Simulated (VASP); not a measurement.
Write the native input for VASP 6.6.1 that does the following.

* Task: single point
* Functional: PBE
* Potentials or basis: VASP PAW PBE potentials, release 64 (W_sv, S)
* Cutoff: 520 eV
* k mesh: 6 × 6 × 2
* Occupations: gaussian, width 0.1 eV
* Spin: collinear spin
* Starting moments: [-0.01, -0.01, 0.75, 0.75, -0.01] μB
* Dipole correction: no
* Further INCAR settings: ALGO = Normal; EDIFF = 1e-06; NBANDS = 43

The structure of W4S lies in POSCAR:

```
W4S
1.0
    5.1665115100      0.0000000000      0.0000000000
   -2.5832557600      4.4743302200      0.0000000000
    0.0000000000      0.0000000000      7.9385056300
W S
4 1
Direct
    0.0000000000      0.0000000000      0.3597838100
    0.0000000000      0.0000000000      0.6402161900
    0.3333333300      0.6666666700      0.0000000000
    0.6666666700      0.3333333300      0.0000000000
    0.0000000000      0.0000000000      0.5000000000
```

The cell was generated, and may not be a known phase.

The input as run:

INCAR

```
SYSTEM = W4S
PREC = Accurate
ENCUT = 520
EDIFF = 1E-6
ISMEAR = 0
SIGMA = 0.1
LREAL = .False.
LASPH = .True.
NELM = 150
ALGO = Normal
ISIF = 2
LWAVE = .False.
LCHARG = .False.
ISPIN = 2
MAGMOM = -0.01 -0.01 0.75 0.75 -0.01
LORBIT = 11
LMAXMIX = 4
GGA = PE
NBANDS = 43
```

KPOINTS

```
regular mesh
0
Gamma
  6 6 2
  0 0 0
```

Potentials or basis: VASP PAW PBE potentials, release 64 (W_sv, S).

Command:

```console
$ cat potpaw_PBE.64/W_sv/POTCAR potpaw_PBE.64/S/POTCAR > POTCAR
$ mpirun -np 1 vasp_std > vasp.out
```

It gave:

| Quantity | Value |
| --- | --- |
| Pressure | 163.6 GPa |
| Largest force | 269.455 eV/Å |
| Net moment | -2.90 μB per cell |
| Site moments | W +0.01, -0.97 (each value once); S -0.01 μB |
| Valence electrons inside the program's atomic spheres | W 14.82, 11.59 (each value once); S 4.97 |

Caveat: the k points lie up to 0.40 Å⁻¹ apart; atoms lie so close that the PAW spheres overlap strongly, which falsifies energies and pressures; forces of over 1 eV/Å act on the atoms, so gaps and moduli don't describe the material at rest.

It took 19 min on 1 thread of AMD EPYC 7R43 64-Core Processor (Zen 3), on a shared host, peak memory 0.45 GiB.
